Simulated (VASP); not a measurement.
A run of VASP 6.6.1 is set up as follows.

INCAR

```
SYSTEM = PtSe2
ALGO     = Normal         ! electronic algorithm
DIPOL    = 0.5 0.5 0.500
EDIFF    = 1E-6           ! SCF threshold, eV
ENCUT    = 400            ! plane-wave cutoff, eV
GGA      = PE             ! functional
GGA_COMPAT= .False.      
IDIPOL   = 3            
ISIF     = 2              ! what is computed and relaxed
ISMEAR   = 0              ! smearing method
IVDW     = 12             ! dispersion correction
LASPH    = .True.         ! aspherical terms in the spheres
LCHARG   = .True.         ! write CHGCAR
LDIPOL   = .True.       
LELF     = .True.         ! ELF
LREAL    = .False.        ! projectors in reciprocal space
LVACPOTAV= .True.       
LVHAR    = .True.       
LWAVE    = .False.        ! write WAVECAR
NBANDS   = 18             ! bands
NELM     = 120            ! most SCF steps
NELMDL   = -8           
PREC     = Accurate       ! precision mode
SIGMA    = 0.02           ! smearing width, eV
```

The input KPOINTS:

```
k-points
0
Gamma
  9 9 1
  0 0 0
```

POSCAR

```
PtSe2
1.0
    3.6580000000      0.0000000000      0.0000000000
   -1.8290000000      3.1679209270      0.0000000000
    0.0000000000      0.0000000000     31.1212903780
Se Pt
2 1
Direct
    0.6666666667      0.3333333333      0.4581797546
    0.3333333333      0.6666666667      0.5418202454
    0.0000000000      0.0000000000      0.5000000000
```

Potentials or basis: VASP PAW PBE potentials, release 64 (Se, Pt).

Launch:

```console
$ cat potpaw_PBE.64/Se/POTCAR potpaw_PBE.64/Pt/POTCAR > POTCAR
$ mpirun -np 1 vasp_std > vasp.out
```

(1) What does it give for the band gap on the k mesh?

(2) Estimate the dispersion energy per atom.

(3) Predict the largest force.

## Answers

(1) 1.41 eV (least direct gap 1.66 eV).

(2) -0.308 eV.

(3) 0.645 eV/Å.

Caveat: spin-orbit coupling is left out, which moves the levels of the heavy elements.

The PBE+D3(BJ) single point behind this (3 atoms in its input) needed 96 s (wall time) on one MPI rank of Intel Xeon 8481C. The host was shared with other jobs, which can slow a run.
